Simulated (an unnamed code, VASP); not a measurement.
**One calculation of C21O, two programs**

INCAR

```
  PREC = Accurate
  ENCUT = 520
  EDIFF = 1E-6
  ISMEAR = 0
  SIGMA = 0.05
  LREAL = Auto
  LASPH = T
  NELM = 100
  ALGO = Normal
  ISIF = 2
  LWAVE = F
  LCHARG = F
  LDIPOL = T
  IDIPOL = 3
  DIPOL = 0.5 0.5 0.302
  GGA = PE
  IVDW = 12
  NBANDS = 62
```

File KPOINTS:

```
regular mesh
0
Gamma
  5 8 1
```

File POSCAR:

```
C21O
1.0
    5.0304222913      0.0000000000      0.0000000000
    0.0000000000      3.5570457144      0.0000000000
    0.0000000000      0.0000000000     23.4251415636
C O
21 1
Direct
    0.2500000000      0.0000000000      0.1707567055
    0.7500000000      0.0000000000      0.1707567055
    0.0000000000      0.2500000000      0.1707567055
    0.5000000000      0.2500000000      0.1707567055
    0.0000000000      0.5000000000      0.2244428517
    0.5000000000      0.5000000000      0.2244428517
    0.2500000000      0.7500000000      0.2244428517
    0.7500000000      0.7500000000      0.2244428517
    0.2500000000      0.0023818349      0.2779881475
    0.7500000000      0.0023818349      0.2779881475
    0.0000000000      0.2476181651      0.2779881475
    0.5000000000      0.2476181651      0.2779881475
    0.0000000000      0.5094747643      0.3331640773
    0.5000000000      0.5094747643      0.3331640773
    0.2500000000      0.7405252357      0.3331640773
    0.7500000000      0.7405252357      0.3331640773
    0.2500000000      0.0286707462      0.3788724836
    0.7500000000      0.0286707462      0.3788724836
    0.0000000000      0.2213292538      0.3788724836
    0.5000000000      0.2213292538      0.3788724836
    0.5000000000      0.0286707462      0.5731082362
    0.5000000000      0.0286707462      0.5240156833
```

Input for the unnamed code:

```yaml
crystal:
  lattice:
    - [5.0304222913, 0.0, 0.0]
    - [0.0, 3.5570457144, 0.0]
    - [0.0, 0.0, 23.4251415636]
  atoms:
    - { symbol: C, position: [0.25, 0.0, 0.1707567055] }
    - { symbol: C, position: [0.75, 0.0, 0.1707567055] }
    - { symbol: C, position: [0.0, 0.25, 0.1707567055] }
    - { symbol: C, position: [0.5, 0.25, 0.1707567055] }
    - { symbol: C, position: [0.0, 0.5, 0.2244428517] }
    - { symbol: C, position: [0.5, 0.5, 0.2244428517] }
    - { symbol: C, position: [0.25, 0.75, 0.2244428517] }
    - { symbol: C, position: [0.75, 0.75, 0.2244428517] }
    - { symbol: C, position: [0.25, 0.0023818349, 0.2779881475] }
    - { symbol: C, position: [0.75, 0.0023818349, 0.2779881475] }
    - { symbol: C, position: [0.0, 0.2476181651, 0.2779881475] }
    - { symbol: C, position: [0.5, 0.2476181651, 0.2779881475] }
    - { symbol: C, position: [0.0, 0.5094747643, 0.3331640773] }
    - { symbol: C, position: [0.5, 0.5094747643, 0.3331640773] }
    - { symbol: C, position: [0.25, 0.7405252357, 0.3331640773] }
    - { symbol: C, position: [0.75, 0.7405252357, 0.3331640773] }
    - { symbol: C, position: [0.25, 0.0286707462, 0.3788724836] }
    - { symbol: C, position: [0.75, 0.0286707462, 0.3788724836] }
    - { symbol: C, position: [0.0, 0.2213292538, 0.3788724836] }
    - { symbol: C, position: [0.5, 0.2213292538, 0.3788724836] }
    - { symbol: O, position: [0.5, 0.0286707462, 0.5240156833] }
    - { symbol: C, position: [0.5, 0.0286707462, 0.5731082362] }
basis:
  ecutwfc: 420
kpoints:
  mp_grid: { grid: [5, 8, 1] }
hamiltonian:
  xc: pbe
  pseudopotentials: { kind: paw, paw: { folder: soft_1 } }
  dispersion: d3bj
scf:
  occupations: { method: gaussian, width: 0.05 }
output:
  forces: true
  eigenvalues: true
efield:
  axis: 3
  dipole_correction: true
  ramp_width: 0.04
```

Alike in both runs: task single point; functional PBE; dispersion D3(BJ); k mesh 5 × 8 × 1; occupations gaussian, width 0.05 eV; no spin polarisation.

|  | VASP | unnamed code |
| --- | --- | --- |
| version | VASP 6.6.1 | unnamed code |
| potentials or method | VASP PAW PBE potentials, release 64 (C, O) | scalar-relativistic, plane waves, PAW |
| plane-wave cutoff (eV) | 520 | 420 |
| valence electrons in the cell | 90 | 90 |

VASP gave:

* gap on the k mesh at the Fermi level (eV): none
* rms of the force components (eV/Å): 1.138

**Question.** Estimate the unnamed code's values.

**Answer.** gap on the k mesh at the Fermi level (eV): none; rms of the force components (eV/Å): 1.166.

A gap of «none» marks a metal or a gap that the smearing closes.

Noted on VASP's run: the standard files for N, O and F lose accuracy on very short bonds.

Run times:

- unnamed code: 51 s of wall time on 2 threads of an Arm Neoverse N1, started by `dft run input.yaml --threads 2 --pin off --max-ram 6144MiB --backend cpu --events-out ev --progress --plain --runs-dir out`.

Each run was timed once on a host shared with other jobs, which can slow it. A time includes anything else that the run computed. The unnamed code was a development build. These times show the scale of the cost.
